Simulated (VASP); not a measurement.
# Pt (Fd-3m) in VASP: single point with LDA

Aim: the single point of Pt with LDA.

All numbers are computed with VASP 6.6.1; they aren't measurements. Logs are shortened: lines on timing, memory, paths and dates and some standing lists are left out, and cuts for length are marked.

**1. The cell of the first run**

Symmetry: Fd-3m, No. 227, cubic system. Conventional cell: a = 5.649 Å, b = 5.649 Å, c = 5.649 Å, α = 90.00°, β = 90.00°, γ = 90.00°. Within 3.2 Å of Pt (site symmetry -43m) lie 4 Pt at 2.45 Å.

This isn't the form of Pt at room conditions, which is fcc.

**2. Single point, LDA**

File INCAR:

```
PREC     = Accurate       # precision mode
ENCUT    = 500            # plane-wave cutoff, eV
EDIFF    = 1E-6           # SCF threshold, eV
ISMEAR   = -1             # smearing method
SIGMA    = 0.1            # smearing width, eV
LREAL    = False          # projectors in reciprocal space
LASPH    = True           # aspherical terms in the spheres
NELM     = 120            # most SCF steps
ALGO     = Normal         # electronic algorithm
ISIF     = 2              # what is computed and relaxed
LWAVE    = False          # write WAVECAR
LCHARG   = False          # write CHGCAR
GGA      = CA             # functional
NBANDS   = 17             # bands
GGA_COMPAT= False
```

File KPOINTS:

```
regular mesh
0
Gamma
  12 12 12
```

File POSCAR:

```
Pt
1.0
    0.0000000000      2.8244091687      2.8244091687
    2.8244091687      0.0000000000      2.8244091687
    2.8244091687      2.8244091687      0.0000000000
Pt
2
Direct
   -0.1250000000     -0.1250000000     -0.1250000000
    0.1250000000      0.1250000000      0.1250000000
```

Potentials or basis: VASP PAW LDA potentials, release 64 (Pt).

Launch:

```sh
$ cat potpaw_LDA.64/Pt/POTCAR > POTCAR
$ mpirun -np 1 vasp_std > vasp.out
```

OUTCAR:

```text
PREC = Accurate
   ENCUT = 500
   EDIFF = 1E-6
   ISMEAR = -1
   LREAL = False
   LASPH = True
   NELM = 120
   ISIF = 2
   GGA = CA

 ion  position               nearest neighbor table
   1  0.875  0.875  0.875-   2 2.45   2 2.45   2 2.45   2 2.45
   2  0.125  0.125  0.125-   1 2.45   1 2.45   1 2.45   1 2.45

  LATTYP: Found a face centered cubic cell.
 ALAT       =     5.6488183374

  Lattice vectors:

 A1 = (   0.0000000000,   2.8244091687,   2.8244091687)
 A2 = (   2.8244091687,   0.0000000000,   2.8244091687)
 A3 = (   2.8244091687,   2.8244091687,   0.0000000000)

Analysis of symmetry for initial positions (statically):
=====================================================================
 Subroutine PRICEL returns:
 Original cell was already a primitive cell.

 Routine SETGRP: Setting up the symmetry group for a
 face centered cubic supercell.

 Subroutine GETGRP returns: Found 48 space group operations
 (whereof 12 operations were pure point group operations)
 out of a pool of 48 trial point group operations.

The static configuration has the point symmetry D_3d.
 The point group associated with its full space group is O_h .

Analysis of symmetry for dynamics (positions and initial velocities):
=====================================================================
 Subroutine PRICEL returns:
 Original cell was already a primitive cell.

 Routine SETGRP: Setting up the symmetry group for a
 face centered cubic supercell.

 Subroutine GETGRP returns: Found 48 space group operations
 (whereof 12 operations were pure point group operations)
 out of a pool of 48 trial point group operations.

The dynamic configuration has the point symmetry D_3d.
 The point group associated with its full space group is O_h .

 Subroutine INISYM returns: Found 48 space group operations
 (whereof 12 operations are pure point group operations),
 and found     1 'primitive' translations

----------------------------------------------------------------------------------------

                                     Primitive cell

  volume of cell :      45.0622

  direct lattice vectors                    reciprocal lattice vectors
     0.000000000  2.824409169  2.824409169    -0.177028175  0.177028175  0.177028175
     2.824409169  0.000000000  2.824409169     0.177028175 -0.177028175  0.177028175
     2.824409169  2.824409169  0.000000000     0.177028175  0.177028175 -0.177028175

  length of vectors
[... 75 lines left out ...]
   ICHARG =      2    charge: 1-file 2-atom 10-const
   ISPIN  =      1    spin polarized calculation?
   LNONCOLLINEAR =      F non collinear calculations
   LSORBIT =      F    spin-orbit coupling
   LASPH  =      T    aspherical Exc in radial PAW
   ENCUT  =  500.0 eV  36.75 Ry    6.06 a.u.   7.28  7.28  7.28*2*pi/ulx,y,z
   NELM   =    120;   NELMIN=  2; NELMDL= -5     # of ELM steps
   EDIFF  = 0.1E-05   stopping-criterion for ELM
   LREAL  =      F    real-space projection
   EDIFFG = 0.1E-04   stopping-criterion for IOM
   NSW    =      0    number of steps for IOM
   IBRION =     -1    ionic relax: 0-MD 1-quasi-New 2-CG
   NFREE  =      0    steps in history (QN), initial steepest desc. (CG)
   ISIF   =      2    stress and relaxation
   ISYM   =      2    0-nonsym 1-usesym 2-fastsym
   POTIM  = 0.5000    time-step for ionic-motion
   TEBEG  =    0.0;   TEEND  =   0.0 temperature during run
   PSTRESS=    0.0 pullay stress
   NELECT =      20.0000    total number of electrons
   NUPDOWN=      -1.0000    fix difference up-down
   EMIN   =  10.00;   EMAX   =-10.00  energy-range for DOS
   EFERMI =   0.00;   METHOD = LEGACY
   ISMEAR =    -1;   SIGMA  =   0.10  broadening in eV -4-tet -1-fermi 0-gaus
   EFERMI_NEDOS =   21; number of points for ismear=-14 and -15
   IALGO  =     38    algorithm
   IMIX   =      4    mixing-type and parameters
     AMIX     =   0.40;   BMIX     =  1.00
     AMIX_MAG =   1.60;   BMIX_MAG =  1.00
  volume/ion in A,a.u.               =      22.53       152.05
  Fermi-wavevector in a.u.,A,eV,Ry     =   1.248765  2.359823 21.217100  1.559413
  Thomas-Fermi vector in A             =   2.382836
   LORBIT       =      0    0 simple, 1 ext, 2 COOP (PROOUT), +10 PAW based schemes
   GGA     = CA    functional components
   LHFCALC =     F    Hartree Fock is set to
   AEXX    =    0.0000 exact exchange contribution
   IVDW    =     0    specifies the selected vdW correction
   LEPSILON=     F    determine dielectric tensor
   LRPA    =     F    only Hartree local field effects (RPA)
 non-spin polarized calculation
  energy-cutoff  :      500.00
  volume of cell :       45.06
 maximum number of plane-waves:      1163
 NGX is ok and might be reduce to    30

 number of electron      19.9999997 magnetization

 Free energy of the ion-electron system (eV)
  ---------------------------------------------------
  ext. energy  EPLUGINS =         0.00000000
  ---------------------------------------------------
  free energy    TOTEN  =       -12.44609663 eV

  energy without entropy =      -12.30469335  energy(sigma->0) =      -12.37539499

 E-fermi :   5.6612     XC(G=0): -11.0876

 val. band max:        5.6522931751   @ k =  -0.4167   0.4167   0.0833
 cond. band min:       5.6743054042   @ k =  -0.3333   0.3333   0.1667
 fundamental gap:      0.0220122291
 Fermi energy:         5.6612004169

 k-point     1 :       0.0000    0.0000    0.0000
  band No.  band energies     occupation
      1      -1.8548      2.00000
      2       0.7666      2.00000
      3       0.7666      2.00000
      4       0.9667      2.00000
      5       0.9667      2.00000
      6       0.9667      2.00000
[... 457 lines left out ...]
      4       0.8619      2.00000
      5       1.3397      2.00000
      6       1.6780      2.00000
[... 9 lines left out ...]
     16      18.8784      0.00000
     17      20.2897      0.00000

 [... further k-points ...]
[... 5 lines left out ...]
  --------------------------------------------------------------------------------------
  -------------------------------------------------------------------------------------
  Total        0.0183910      0.0183910      0.0183910     -0.0000000     -0.0000000     -0.0000000
  in kB        0.6538876      0.6538876      0.6538876     -0.0000000     -0.0000000     -0.0000000
  external PRESSURE =       0.6538876 kB  Pullay stress =       0.0000000 kB

 VOLUME and BASIS-vectors are now :
 -----------------------------------------------------------------------------
  energy-cutoff  :      500.00
  volume of cell :       45.06
      direct lattice vectors                 reciprocal lattice vectors
     0.000000000  2.824409169  2.824409169    -0.177028175  0.177028175  0.177028175
     2.824409169  0.000000000  2.824409169     0.177028175 -0.177028175  0.177028175
     2.824409169  2.824409169  0.000000000     0.177028175  0.177028175 -0.177028175

 POSITION                                       TOTAL-FORCE (eV/Angst)
 -----------------------------------------------------------------------------------
      4.94272      4.94272      4.94272        -0.000000     -0.000000     -0.000000
      0.70610      0.70610      0.70610         0.000000      0.000000      0.000000
 -----------------------------------------------------------------------------------
    total drift:                               -0.000000      0.000000      0.000000

  FREE ENERGIE OF THE ION-ELECTRON SYSTEM (eV)
  ---------------------------------------------------
  free  energy   TOTEN  =       -12.4460966345 eV

  energy  without entropy=      -12.3046933457  energy(sigma->0) =      -12.37539499
```

OSZICAR:

```text
N       E                     dE             d eps       ncg     rms          rms(c)
DAV:   1     0.910473309499E+02    0.91047E+02   -0.96226E+03  2456   0.104E+03
DAV:   2    -0.113390537806E+02   -0.10239E+03   -0.96596E+02  2689   0.217E+02
DAV:   3    -0.133483701194E+02   -0.20093E+01   -0.19878E+01  3063   0.304E+01
DAV:   4    -0.133630919428E+02   -0.14722E-01   -0.14720E-01  2827   0.271E+00
DAV:   5    -0.133633349417E+02   -0.24300E-03   -0.24299E-03  3097   0.361E-01    0.148E+01
DAV:   6    -0.125154378923E+02    0.84790E+00   -0.23506E+00  2848   0.111E+01    0.860E+00
DAV:   7    -0.124606044906E+02    0.54833E-01   -0.57005E-02  2882   0.163E+00    0.419E+00
DAV:   8    -0.124461167549E+02    0.14488E-01   -0.86853E-03  2618   0.551E-01    0.115E-01
DAV:   9    -0.124460997174E+02    0.17037E-04   -0.43138E-04  2873   0.138E-01    0.876E-02
DAV:  10    -0.124460968650E+02    0.28524E-05   -0.36856E-05  2982   0.491E-02    0.131E-02
DAV:  11    -0.124460966345E+02    0.23051E-06   -0.32732E-07  1732   0.480E-03
   1 F= -.12446097E+02 E0= -.12375395E+02  d E =-.141403E+00
```

It took 32 s on 1 thread of Intel Xeon (Emerald Rapids), shared host; peak memory 0.17 GiB.

Results:

- Free energy: -12.4461 eV
- Pressure: 0.1 GPa
- Band gap on the k mesh: zero (bands 10 and 11 overlap by 0.67 eV)

Caveat: spin-orbit coupling is left out, which moves the levels of the heavy elements.

The gap in the log of VASP goes by the Fermi energy; the results here count the filled bands.